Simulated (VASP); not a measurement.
Nd3Si2I:

```
Nd Si I
1.0
     4.16096    0.00000    0.00000
     0.00000    4.16096    0.00000
     0.00000    0.00000    9.18391
Nd Si I
3 2 1
Direct
  0.50000 0.50000 0.00000
  0.00000 0.50000 0.38350
  0.50000 0.00000 0.61650
  0.00000 0.50000 0.73650
  0.50000 0.00000 0.26350
  0.00000 0.00000 0.00000
```

The cell was built from a structure type or drawn by symmetry, and may not be a known phase.

* Program: VASP 6.6.1
* Task: relaxation of cell and atoms
* Functional: PBE
* Potentials or basis: VASP PAW PBE potentials, release 64 (Nd_3, Si, I), 4f in core
* Cutoff: 500 eV
* k mesh: 3 × 3 × 2
* Occupations: gaussian, width 0.15 eV
* Spin: no spin polarisation

At the start: pressure 4.3 GPa; volume 26.50 Å³/atom.

Where does the relaxation end?

Over 10 steps the energy falls by 192.1 meV/atom and the volume is 27.50 Å³/atom (+3.8 %); space group P-4m2 (No. 115, to 0.1 Å) before and after.

Step by step:
```csv
step,energy change (eV),largest force (eV/Å),pressure (GPa),volume (Å³)
1,0.0000,1.2137,4.33,159.01
2,-0.6069,1.1162,-2.50,175.68
3,-0.6077,1.1096,-2.63,176.11
4,-0.8791,0.7193,-1.04,169.32
5,-0.9184,0.9107,0.22,165.26
6,-1.0689,0.5540,0.70,163.18
7,-1.1308,0.1399,1.48,160.91
8,-1.1368,0.1207,-1.25,168.45
9,-1.1513,0.0930,-0.07,164.94
10,-1.1525,0.0720,-0.04,165.00
```

Final structure:
```cif
data_structure
_symmetry_space_group_name_H-M 'P 1'
_symmetry_Int_Tables_number 1
_cell_length_a 4.3836
_cell_length_b 4.3836
_cell_length_c 8.5866
_cell_angle_alpha 90.000
_cell_angle_beta 90.000
_cell_angle_gamma 90.000
_cell_volume 165.00
loop_
_atom_site_label
_atom_site_type_symbol
_atom_site_fract_x
_atom_site_fract_y
_atom_site_fract_z
_atom_site_occupancy
Nd1 Nd 0.50000 0.50000 0.00000 1
Nd2 Nd 0.00000 0.50000 0.35310 1
Nd3 Nd 0.50000 0.00000 0.64690 1
Si1 Si 0.00000 0.50000 0.70322 1
Si2 Si 0.50000 0.00000 0.29678 1
I1 I 0.00000 0.00000 0.00000 1
```

Caveat: the k points lie up to 0.48 Å⁻¹ apart in the final cell; the run has no spin polarisation; the relaxation stopped at a loose force limit of 0.08 eV/Å, so its end isn't a converged minimum.

Time and hardware: the PBE cell relaxation behind this (6 atoms in its input) took 2.3 min of wall time on one MPI rank of Intel Xeon 6975P-C (Granite Rapids). Launch command: `mpirun -np 1 vasp_std > vasp.out`. The host was shared with other jobs, which can slow a run.
